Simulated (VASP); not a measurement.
A run of VASP 6.6.1 is set up as follows.

Contents of INCAR:

```
ALGO = Normal
EDIFF = 1E-6
ENCUT = 520
GGA = PE
ISIF = 2
ISMEAR = 0
LASPH = T
LCHARG = T
LELF = T
LREAL = F
LVHAR = T
LWAVE = F
NBANDS = 48
NELM = 100
PREC = Accurate
SIGMA = 0.1
```

Contents of KPOINTS:

```
k-points
0
Gamma
  10 10 10
```

File POSCAR:

```
In2GeO6
1.0
    0.0000000000      3.6976038122      3.6976038122
    3.6976038122      0.0000000000      3.6976038122
    3.6976038122      3.6976038122      0.0000000000
In Ge O
2 1 6
Direct
    0.2500000000      0.2500000000      0.2500000000
    0.7500000000      0.7500000000      0.7500000000
    0.0000000000      0.0000000000      0.0000000000
    0.7503686120      0.2496313880      0.2496313880
    0.2496313880      0.7503686120      0.2496313880
    0.2496313880      0.7503686120      0.7503686120
    0.7503686120      0.2496313880      0.7503686120
    0.2496313880      0.2496313880      0.7503686120
    0.7503686120      0.7503686120      0.2496313880
```

Potentials or basis: VASP PAW PBE potentials, release 64 (In_d, Ge_d, O).

The run is started by

```sh
$ cat potpaw_PBE.64/In_d/POTCAR potpaw_PBE.64/Ge_d/POTCAR potpaw_PBE.64/O/POTCAR > POTCAR
$ mpirun -np 1 vasp_std > vasp.out
```

Task: Predict the band gap on the k mesh.

Result: Zero (bands 38 and 39 overlap by 0.28 eV).

Task: Estimate the largest force.

Result: 0.031 eV/Å.

Forces on the atoms (eV/Å):
```
In   0.000  0.000  0.000
In   0.000  0.000  0.000
Ge   0.000  0.000  0.000
O    0.031  0.000  0.000
O    0.000  0.031  0.000
O   -0.031  0.000  0.000
O    0.000 -0.031  0.000
O    0.000  0.000  0.031
O    0.000  0.000 -0.031
```

Caveat: spin-orbit coupling is left out, which moves the levels of the heavy elements.

Run time: the PBE single point behind this (9 atoms in its input) took 5.4 min (wall time) on one MPI rank of Intel Xeon 6975P-C (Granite Rapids). The host was shared, so the time is rough.
